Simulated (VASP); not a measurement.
A run of VASP 6.6.1 is set up as follows.

INCAR

```
PREC = Accurate ; ENCUT = 520
EDIFF = 1E-7 ; ISMEAR = -1
SIGMA = 0.1 ; LREAL = False
LASPH = True ; NELM = 80
ALGO = Normal ; ISIF = 2
LWAVE = False ; LCHARG = False
GGA = PS ; NBANDS = 47
```

Contents of KPOINTS:

```
Automatic mesh
0
Gamma
  5 5 2
```

POSCAR

```
MnSbSe2S
1.0
    0.0000000000      3.8280780000      0.0000000000
    6.3165800000     -1.9140390000      0.0000000000
    0.2124370000      0.0000000000     -9.5823070000
S Sb Se Mn
2 2 4 2
Direct
    0.3633600000      0.7267200000      0.9229000000
    0.6366400000      0.2732800000      0.0771000000
    0.2938500000      0.5877000000      0.3152400000
    0.7061500000      0.4123000000      0.6847600000
    0.0744200000      0.1488400000      0.7419900000
    0.9255800000      0.8511600000      0.2580100000
    0.3611000000      0.7222000000      0.5547700000
    0.6389000000      0.2778000000      0.4452300000
    0.0000000000      0.0000000000      0.5000000000
    0.0000000000      0.0000000000      0.0000000000
```

Potentials or basis: VASP PAW PBE potentials, release 64 (S, Sb, Se, Mn_pv).

Run with:

```bash
$ cat potpaw_PBE.64/S/POTCAR potpaw_PBE.64/Sb/POTCAR potpaw_PBE.64/Se/POTCAR potpaw_PBE.64/Mn_pv/POTCAR > POTCAR
$ mpirun -np 1 vasp_std > vasp.out
```

(1) Estimate the band gap on the k mesh.

(2) Predict the pressure.

## Answers

(1) zero (bands 36 and 37 overlap by 0.14 eV).

(2) -4.9 GPa.

Caveat: the cell stands under tension; the PAW data sets were made with another functional, which shifts forces and pressure a little; spin-orbit coupling is left out, which moves the levels of the heavy elements; the run has no spin polarisation; semilocal functionals often make such compounds metallic where correlation or magnetic order opens a gap, which also shifts bond lengths.

The PBEsol single point behind this (10 atoms in its input) took 2.6 min of wall time on one MPI rank of Intel Xeon 6975P-C (Granite Rapids). The host was shared with other jobs.
